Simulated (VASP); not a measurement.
Te2W, 3 atoms in the cell. The cell holds a slab with vacuum, 3 atoms: a = 3.510 Å, b = 3.510 Å, c = 32.000 Å, α = 90.00°, β = 90.00°, γ = 120.00°. 

```yaml
Program: VASP 6.6.1
Task: single point
Functional: PBE
Dispersion: D3(BJ)
Potentials_or_basis: VASP PAW PBE potentials, release 64 (W_sv, Te)
Cutoff: 400 eV
k_mesh: 9 × 9 × 1
Occupations: gaussian, width 0.02 eV
Spin: no spin polarisation
Dipole_correction: yes
Further_INCAR_settings: ALGO = Normal; EDIFF = 1e-06; NBANDS = 20; NELMDL = -8
```

Potentials or basis: VASP PAW PBE potentials, release 64 (W_sv, Te).

Run with:

```sh
$ cat potpaw_PBE.64/W_sv/POTCAR potpaw_PBE.64/Te/POTCAR > POTCAR
$ mpirun -np 1 vasp_std > vasp.out
```

Hardware: 1 thread of Intel Xeon 8481C, with other jobs on the host.

Question: Estimate the wall time of this run.

Answer: Wall time 76 s on 1 thread of Intel Xeon 8481C, with other jobs on the host, peak memory 0.35 GiB. Counts: scf iterations 25, k points 12.
